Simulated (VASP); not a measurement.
Set up this calculation in VASP 6.6.1, as the native input.

| Quantity | Value |
| --- | --- |
| Task | single point |
| Functional | PBE |
| Potentials or basis | VASP PAW PBE potentials, release 64 (Li_sv, O) |
| Cutoff | 750 eV |
| k mesh | 10 × 10 × 10 |
| Occupations | gaussian, width 0.05 eV |
| Spin | no spin polarisation |
| Dipole correction | no |
| Further INCAR settings | ALGO = Normal; EDIFF = 1e-06; NBANDS = 13 |

The structure of Li2O lies in POSCAR:

```
Li2O
1.0
    0.0000000000      2.0576341702      2.9094947166
    2.0576341702      0.0000000000      2.9094947166
    2.0576341702      2.0576341702      0.0000000000
Li O
2 1
Direct
    0.2500000000      0.2500000000      0.2500000000
    0.7500000000      0.7500000000      0.7500000000
    0.0000000000      0.0000000000      0.0000000000
```

This cell differs from its parent crystal: ratio of the length along z to the lengths across it x 1.414, volume and fractional coordinates fixed.

One way to write it, as run:

INCAR

```
PREC = Accurate
ENCUT = 750
EDIFF = 1E-6
ISMEAR = 0
SIGMA = 0.05
LREAL = False
LASPH = True
NELM = 120
ALGO = Normal
ISIF = 2
LWAVE = False
LCHARG = False
GGA = PE
NBANDS = 13
GGA_COMPAT = False
```

KPOINTS

```
regular mesh
0
Gamma
  10 10 10
```

Potentials or basis: VASP PAW PBE potentials, release 64 (Li_sv, O).

Launch:

```console
$ cat potpaw_PBE.64/Li_sv/POTCAR potpaw_PBE.64/O/POTCAR > POTCAR
$ mpirun -np 1 vasp_std > vasp.out
```

Results of the run:

```yaml
Pressure: 0.5 GPa
Band_gap_on_the_k_mesh: 3.50 eV (least direct gap 4.36 eV)
```

Caveat: the stress differs along the axes, from -56 to 29 GPa.

It used 30 s of CPU time on 1 thread of Intel Xeon 8259CL (shared host).
